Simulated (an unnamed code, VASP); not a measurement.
# One calculation of ZnS, two programs

The input INCAR:

```
ALGO = Normal
EDIFF = 1E-7
EDIFFG = -0.002
ENCUT = 600
IBRION = 2
ISIF = 3
ISMEAR = 0
LASPH = True
LCHARG = False
LREAL = False
LWAVE = False
NELM = 80
NSW = 100
PREC = Accurate
SIGMA = 0.02
```

The input KPOINTS:

```
k-points
0
Gamma
  8 8 8
```

The input POSCAR:

```
ZnS
1.0
    0.0000000000      2.6936828800      2.6936828800
    2.6936828800      0.0000000000      2.6936828800
    2.6936828800      2.6936828800      0.0000000000
Zn S
1 1
Direct
    0.0000000000      0.0000000000      0.0000000000
    0.7500000000      0.7500000000      0.7500000000
```

Input for the unnamed code:

```yaml
crystal:
  lattice:
    - [0.0, 2.69368288, 2.69368288]
    - [2.69368288, 0.0, 2.69368288]
    - [2.69368288, 2.69368288, 0.0]
  atoms:
    - { symbol: Zn, position: [0.0, 0.0, 0.0] }
    - { symbol: S, position: [0.75, 0.75, 0.75] }
basis:
  ecutwfc: 600.0
kpoints:
  mp_grid: { grid: [8, 8, 8] }
hamiltonian:
  xc: lda
  pseudopotentials: { kind: paw, paw: { folder: soft_1 } }
scf:
  occupations: { method: gaussian, width: 0.02 }
output:
  forces: true
  stress: true
  eigenvalues: true
  write_density: true
  write_potential: true
  elf: true
  volumetric_format: npy
relax:
  adjacent_minimum: "off"
  f_tol: 0.002
  max_steps: 80
  cell: { stress_tol: 0.02 }
```

Alike in both runs: task relaxation of cell and atoms; functional LDA; k mesh 8 × 8 × 8; occupations gaussian, width 0.02 eV; no spin polarisation.

|  | VASP | unnamed code |
| --- | --- | --- |
| version | VASP 6.6.1 | unnamed code |
| potentials or method | VASP PAW LDA potentials, release 64 (Zn, S), cutoff 600 eV | scalar-relativistic, plane waves, PAW |
| valence electrons in the cell | 18 | 18 |

|  | VASP | unnamed code | unnamed code less VASP |
| --- | --- | --- | --- |
| gap on the k mesh at the Fermi level, each at its own relaxed structure (eV) | 2.15 | 2.12 | -0.027 |
| relaxed volume (Å³/atom) | 18.63 | 18.57 | -0.058 |
| relaxed cell length with the largest relative difference (Å) | 3.749 | 3.745 | -0.0039 |

LDA's correlation is that of Perdew and Zunger in VASP and of Perdew and Wang (1992) in the unnamed code.

Time and hardware:

|  | unnamed code | VASP |
| --- | --- | --- |
| wall time | 4.6 s | not given |
| run on | 4 threads | 1 core |
| processor | Arm Neoverse V2 | AMD EPYC 7R13 |
| launch command | `dft run input.yaml --threads 4 --pin off --max-ram 10240MiB --backend cpu --events-out ev --progress --plain --runs-dir out` | `mpirun -np 1 vasp_std > vasp.out` |

Each run was timed once on a shared host, so it is rough. The unnamed code's time covers its whole relaxation, of 5 steps. The unnamed code was a development build. These times show the scale of the cost.
